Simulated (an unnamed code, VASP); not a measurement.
**GaN: VASP beside the unnamed code**

INCAR

```
PREC = Accurate
ENCUT = 520
EDIFF = 1E-6
ISMEAR = 0
SIGMA = 0.04
LREAL = False
LASPH = True
NELM = 120
ALGO = Normal
ISIF = 2
LWAVE = False
LCHARG = True
LDIPOL = True
IDIPOL = 3
DIPOL = 0.5 0.5 0.652
LELF = True
LVHAR = True
LVACPOTAV = True
NBANDS = 16
GGA_COMPAT = False
NELMDL = -8
```

KPOINTS

```
Automatic mesh
0
Gamma
  12 12 1
```

Contents of POSCAR:

```
GaN
1.0
    3.1696752300      0.0000000000      0.0000000000
   -1.5848376150      2.7450192710      0.0000000000
    0.0000000000      0.0000000000     21.2000000000
Ga N
1 1
Direct
    0.3333333333      0.6666666667      0.6518474505
    0.0000000000      0.0000000000      0.6525333348
```

Input for the unnamed code:

```yaml
crystal:
  lattice:
    - [3.16967523, 0.0, 0.0]
    - [-1.584837615, 2.745019271, 0.0]
    - [0.0, 0.0, 21.2]
  atoms:
    - { symbol: Ga, position: [0.3333333333, 0.6666666667, 0.6518474505] }
    - { symbol: "N", position: [0.0, 0.0, 0.6525333348] }
basis:
  ecutwfc: 420
kpoints:
  mp_grid: { grid: [12, 12, 1] }
hamiltonian:
  xc: lda
  pseudopotentials: { kind: paw, paw: { folder: soft_1 } }
scf:
  occupations: { method: gaussian, width: 0.04 }
  n_extra_bands: 6
  max_iter: 160
output:
  forces: true
  eigenvalues: true
  write_density: true
  write_potential: true
  elf: true
  volumetric_format: npy
efield:
  axis: 3
  dipole_correction: true
```

Alike in both runs: task single point; functional LDA; k mesh 12 × 12 × 1; occupations gaussian, width 0.04 eV; no spin polarisation.

```csv
,VASP,unnamed code
version,VASP 6.6.1,unnamed code
potentials or method,"VASP PAW LDA potentials, release 64 (Ga_d, N), cutoff 520 eV","scalar-relativistic, plane waves, PAW"
valence electrons in the cell,18,18
```

```tsv
	VASP	unnamed code	unnamed code less VASP
gap on the k mesh at the Fermi level (eV)	2.38	2.37	-0.007
least direct gap on the mesh (eV)	2.63	2.63	-0.004
rms of the force components (eV/Å)	0.035	0.036	+0.0008
```

The unnamed code warns that its potentials were made for another functional, while VASP's fit it. LDA's correlation is that of Perdew and Zunger in VASP and of Perdew and Wang (1992) in the unnamed code. Atom by atom the forces differ by 0.001 eV/Å (rms over components). The unnamed code's warnings: xc potential rough in thin density.

Time and hardware:

|  | VASP | unnamed code |
| --- | --- | --- |
| wall time | not given | 2.3 s |
| run on | 1 core | 2 threads |
| processor | Intel Xeon 6975P-C (Granite Rapids) | Intel Xeon Platinum 8488C (Sapphire Rapids) |
| launch command | `mpirun -np 1 vasp_std > vasp.out` | `dft run input.yaml --threads 2 --pin off --max-ram 5120MiB --backend cpu --events-out ev --progress --plain --runs-dir out` |

Each run was timed once on a shared host, so it is rough. A time includes anything else that the run computed. The unnamed code was a development build. These times show the scale of the cost.
